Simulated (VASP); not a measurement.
# Al4As3N: single point with r2SCAN

Al4As3N:

```
N As Al
1.0
     6.16606    0.00000   -0.01824
     0.00000    3.76463    0.00000
    -0.01936    0.00000    6.57704
N As Al
1 3 4
Direct
  0.99724 0.00000 0.33718
  0.00012 0.50000 0.83816
  0.49555 0.50000 0.18291
  0.50765 0.00000 0.64619
  0.30891 0.00000 0.33136
  0.39166 0.50000 0.83413
  0.89939 0.50000 0.21179
  0.89949 0.00000 0.61828
```

| Property | Result |
| --- | --- |
| Program | VASP 6.6.1 |
| Task | single point |
| Functional | r2SCAN |
| Potentials or basis | VASP PAW PBE potentials, release 64 (N, As, Al) |
| Cutoff | 660 eV |
| k mesh | 4 × 8 × 4 |
| Occupations | fermi-dirac, width 0.02 eV |
| Spin | no spin polarisation |
| Dipole correction | no |
| Further INCAR settings | ALGO = Normal; EDIFF = 1e-06; NBANDS = 26 |

The pressure is -0.1 GPa and the largest force is 0.007 eV/Å. The band gap on the k mesh is 0.06 eV (least direct gap 0.18 eV).

Forces in eV/Å, atoms in the order of the input:
```
N    0.002  0.000  0.000
As   0.002  0.000  0.003
As  -0.003  0.000 -0.006
As  -0.004  0.000  0.004
Al  -0.005  0.000  0.003
Al   0.000  0.000 -0.005
Al   0.005  0.000  0.004
Al   0.003  0.000 -0.003
```

Levels at points of the mesh, in eV from the valence-band top:
```
           k point  band 13  band 14  band 15  band 16  band 17  band 18  band 19  band 20
(0.00, 0.00, 0.00)    -1.11    -0.71    -0.40    -0.12     0.06     2.30     3.33     3.63
(0.50, 0.00, 0.00)    -1.76    -0.83    -0.44    -0.29     0.73     2.37     3.19     3.37
(0.00, 0.50, 0.00)    -3.04    -2.77    -2.52    -2.17     2.23     2.89     3.53     3.77
(0.50, 0.50, 0.00)    -3.02    -2.19    -1.88    -1.45     2.39     2.89     3.41     3.64
(0.00, 0.00, 0.50)    -1.70    -1.05    -0.86    -0.07     1.40     2.84     3.32     3.84
(0.50, 0.00, 0.50)    -2.08    -1.31    -1.03    -0.92     1.66     2.70     3.10     3.41
(0.00, 0.50, 0.50)    -2.94    -2.64    -1.42    -1.42     1.42     1.77     2.88     3.22
(0.50, 0.50, 0.50)    -2.11    -1.97    -1.76    -1.69     1.59     1.64     2.25     2.53
```

Wall time 18 min on 1 thread of Oxide Virtual Turin-like Processor, with other jobs on the host, peak memory 0.47 GiB.

Caveat: semilocal functionals underestimate gaps, and a narrow one can read as zero; the PAW data sets were made with another functional, which shifts forces and pressure a little. A k mesh can miss the band edges.
